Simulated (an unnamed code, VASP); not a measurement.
InSe in VASP and in the unnamed code

The input POSCAR:

```
InSe
1.0
    5.8791298374     -2.0549041827      0.0681376885
    5.8791298374      2.0549041827      0.0681376885
   -1.6833233531      0.0000000000      4.3858890897
In Se
2 2
Direct
    0.1131987513      0.1131987513      0.9651310450
    0.8868012487      0.8868012487      0.0348689550
    0.3425800513      0.3425800513      0.3509438144
    0.6574199487      0.6574199487      0.6490561856
```

The input INCAR.step1:

```
  PREC = Accurate
  ENCUT = 520
  ISMEAR = 0
  SIGMA = 0.01
  LREAL = F
  LASPH = T
  NELM = 100
  NBANDS = 27
  GGA = PE
  ALGO = Normal
  EDIFF = 1E-4
  LWAVE = T
  LCHARG = F
```

Contents of INCAR.step2:

```
  PREC = Accurate
  ENCUT = 520
  EDIFF = 1E-6
  ISMEAR = 0
  SIGMA = 0.01
  LREAL = F
  LASPH = T
  NELM = 100
  ALGO = Normal
  ISIF = 2
  LWAVE = F
  LCHARG = F
  METAGGA = R2SCAN
  LMIXTAU = T
  NBANDS = 27
  ISTART = 1
```

KPOINTS

```
regular mesh
0
Gamma
  6 6 6
```

Input for the unnamed code:

```yaml
crystal:
  lattice:
    - [5.8791298374, -2.0549041827, 0.0681376885]
    - [5.8791298374, 2.0549041827, 0.0681376885]
    - [-1.6833233531, 0.0, 4.3858890897]
  atoms:
    - { symbol: In, position: [0.1131987513, 0.1131987513, 0.965131045] }
    - { symbol: In, position: [0.8868012487, 0.8868012487, 0.034868955] }
    - { symbol: Se, position: [0.3425800513, 0.3425800513, 0.3509438144] }
    - { symbol: Se, position: [0.6574199487, 0.6574199487, 0.6490561856] }
kpoints:
  mp_grid: { grid: [6, 6, 6] }
  band_path:
    path:
      - [0.0, 0.0, 0.0]
      - [-0.2847313091, 0.2847313091, 0.0]
      - [-0.7152686909, -0.2847313091, 0.0]
      - [-0.5, -0.5, 0.0]
      - [-0.5, -0.5, 0.5]
      - [-0.7454766078, -0.2545233922, 0.5]
      - [-0.2545233922, 0.2545233922, 0.5]
      - [0.0, 0.0, 0.5]
      - [-0.5, 0.0, 0.5]
      - [0.286458, 0.286458, -0.333333]
      - [0.403646, 0.403646, -0.052083]
    npoints: 1
hamiltonian:
  xc: r2scan
scf:
  occupations: { method: fixed }
  n_extra_bands: 5
output:
  forces: true
  stress: true
  eigenvalues: true
```

Alike in both runs: task single point; functional r2SCAN; k mesh 6 × 6 × 6; no spin polarisation.

|  | VASP | unnamed code |
| --- | --- | --- |
| version | VASP 6.6.1 | unnamed code |
| potentials or method | VASP PAW PBE potentials, release 64 (In_d, Se) | plane waves, PAW |
| plane-wave cutoff (eV) | 520 | 500 |
| occupations | gaussian, width 0.01 eV | fixed |
| valence electrons in the cell | 38 | 58 |

```csv
,VASP,unnamed code,unnamed code less VASP
gap on the k mesh at the Fermi level (eV),1.35,1.36,+0.005
pressure (GPa),0.9,0.9,-0.01
"traceless stress, the component that is largest in VASP (GPa)",-0.05,-0.06,-0.008
rms of the force components (eV/Å),0.006,0.012,+0.0060
```

VASP's potentials were made for PBE, not for r2SCAN. Atom by atom the forces differ by 0.007 eV/Å (rms over components). VASP's potentials hold 38 valence electrons a cell and the unnamed code's 58, so a difference there can come from the potentials and not from the codes.

How long it took:

- unnamed code: 29 s of wall time on 4 threads of an Intel Xeon at 2.5 GHz (Skylake/Cascade Lake), started by `dft run input.yaml --threads 4 --pin off --max-ram 4608MiB --backend cpu --events-out ev --progress --plain --runs-dir out`.

Each run was timed once on a host shared with other jobs, which can slow it. A time includes anything else that the run computed. The unnamed code was a development build. These times show the scale of the cost.
